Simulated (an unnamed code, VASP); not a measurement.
Two plane-wave programs on Cu

```
CELL_PARAMETERS angstrom
-1.44236 1.44236 1.44236
1.44236 -1.44236 1.44236
1.44236 1.44236 -1.44236
ATOMIC_POSITIONS crystal
Cu 0.00000 0.00000 0.00000
```

Alike in both runs: functional PBE; k mesh 20 × 20 × 20; occupations gaussian, width 0.1 eV; no spin polarisation.

The unnamed code relaxed the structure, and its values are those at the end. VASP's run is a single point on that final structure, the one shown.

```csv
,VASP,unnamed code
version,VASP 6.6.1,unnamed code
potentials or method,"VASP PAW PBE potentials, release 64 (Cu)","scalar-relativistic, plane waves, PAW"
plane-wave cutoff (eV),520,420
valence electrons in the cell,11,19
```

|  | VASP | unnamed code | unnamed code less VASP |
| --- | --- | --- | --- |
| gap on the k mesh at the Fermi level (eV) | none | none | - |
| pressure (GPa) | 0.6 | 0.0 | -0.57 |

A gap of «none» marks a metal or a gap that the smearing closes. With one functional, cell and mesh, what is left measures potentials, basis and numerics. VASP's potentials hold 11 valence electrons a cell and the unnamed code's 19, so a difference there can come from the potentials and not from the codes.

Cost of the runs:

|  | unnamed code | VASP |
| --- | --- | --- |
| wall time | 6 s | not given |
| run on | 1 thread | 1 core |
| processor | Intel Xeon 6975P-C (Granite Rapids) | Intel Xeon 8259CL |
| launch command | `dft run input.yaml --threads 1 --pin off --max-ram 2560MiB --backend cpu --events-out ev --progress --plain --runs-dir out` | `mpirun -np 1 vasp_std > vasp.out` |

Each run was timed once on a shared host, so it is rough. The unnamed code's time covers its whole relaxation, of 4 steps. The unnamed code was a development build. These times show the scale of the cost.
